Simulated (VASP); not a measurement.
Si4Ge2Ir, 7 atoms in the cell. Symmetry: P3m1, No. 156, trigonal system. Conventional cell: a = 3.936 Å, b = 3.936 Å, c = 10.517 Å, α = 90.00°, β = 90.00°, γ = 120.00°. Si (site symmetry 3m) has 3 Ir at 2.27 Å within 3.0 Å. Si (site symmetry 3m) has 4 Ge at 2.41 to 2.53 Å and 3 Si at 3.29 Å within 3.3 Å. Si (site symmetry 3m) has 1 Ir at 2.36 Å and 3 Ge at 2.61 Å within 3.1 Å. Si (site symmetry 3m) has 1 Ir at 2.45 Å and 3 Ge at 2.45 Å within 3.2 Å. Ge (site symmetry 3m) has 6 Si at 2.53 to 2.61 Å within 3.3 Å. Ge (site symmetry 3m) has 4 Si at 2.41 to 2.45 Å within 3.2 Å. Within 3.0 Å of Ir (site symmetry 3m) lie 5 Si at 2.27 to 2.45 Å. The cell was generated, and may not be a known phase.

| Item | Value |
| --- | --- |
| Program | VASP 6.6.1 |
| Task | single point |
| Functional | PBE |
| Potentials or basis | VASP PAW PBE potentials, release 64 (Si, Ge_d, Ir) |
| Cutoff | 500 eV |
| k mesh | 5 × 5 × 2 |
| Occupations | gaussian, width 0.2 eV |
| Spin | no spin polarisation |
| Dipole correction | no |
| Further INCAR settings | ALGO = Normal; EDIFF = 1e-06; NBANDS = 36 |

Potentials or basis: VASP PAW PBE potentials, release 64 (Si, Ge_d, Ir).

Command:

```console
$ cat potpaw_PBE.64/Si/POTCAR potpaw_PBE.64/Ge_d/POTCAR potpaw_PBE.64/Ir/POTCAR > POTCAR
$ mpirun -np 1 vasp_std > vasp.out
```

Hardware: 1 thread of Intel(R) Xeon(R) Processor (Emerald Rapids) (shared host).

Problem. Estimate the wall time of this run.

Solution. Run time: 63 s on 1 thread of Intel(R) Xeon(R) Processor (Emerald Rapids), on a shared host, peak memory 0.27 GiB. Counts: scf iterations 14, k points 10.
